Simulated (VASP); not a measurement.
A run of VASP 6.6.1 is set up as follows.

File POSCAR:

```
Na
1.0
    3.7670009976      0.0000000000      0.0000000000
   -1.8835004988      3.2623185600      0.0000000000
    0.0000000000      0.0000000000      6.1540000000
Na
2
Direct
    0.3777461861      0.6991791314      0.2500000000
    0.6666666667      0.3333333333      0.7500000000
```

INCAR.step1

```
PREC = Accurate
ENCUT = 520
ISMEAR = 0
SIGMA = 0.15
LREAL = False
LASPH = True
NELM = 80
NBANDS = 14
GGA = PE
ALGO = Normal
EDIFF = 1E-4
LWAVE = True
LCHARG = False
```

INCAR.step2

```
PREC = Accurate
ENCUT = 520
EDIFF = 1E-7
ISMEAR = 0
SIGMA = 0.15
LREAL = False
LASPH = True
NELM = 80
ALGO = Normal
ISIF = 2
LWAVE = False
LCHARG = False
METAGGA = R2SCAN
LMIXTAU = True
NBANDS = 14
ISTART = 1
```

The input KPOINTS:

```
regular mesh
0
Gamma
  12 12 8
```

Potentials or basis: VASP PAW PBE potentials, release 64 (Na_pv).

The run is started by

```sh
$ cat potpaw_PBE.64/Na_pv/POTCAR > POTCAR
$ cp INCAR.step1 INCAR
$ mpirun -np 1 vasp_std > vasp.out
$ cp INCAR.step2 INCAR
$ mpirun -np 1 vasp_std > vasp.out
```

(1) What does it give for the band gap on the k mesh?

(2) Estimate the pressure.

(3) Predict the largest force.

## Answers

(1) zero (bands 7 and 8 overlap by 4.51 eV).

(2) 0.0 GPa.

(3) 0.033 eV/Å.

Caveat: the cell differs from its parent crystal (atom 1 (Na) moved by (+0.150, +0.000) A along [1 1 0] and z); the PAW data sets were made with another functional, which shifts forces and pressure a little.

Run time: the r2SCAN single point behind this (2 atoms in its input) took 7 min of wall time on one MPI rank of Intel Xeon 6975P-C (Granite Rapids). The host was shared with other jobs, which can slow a run.
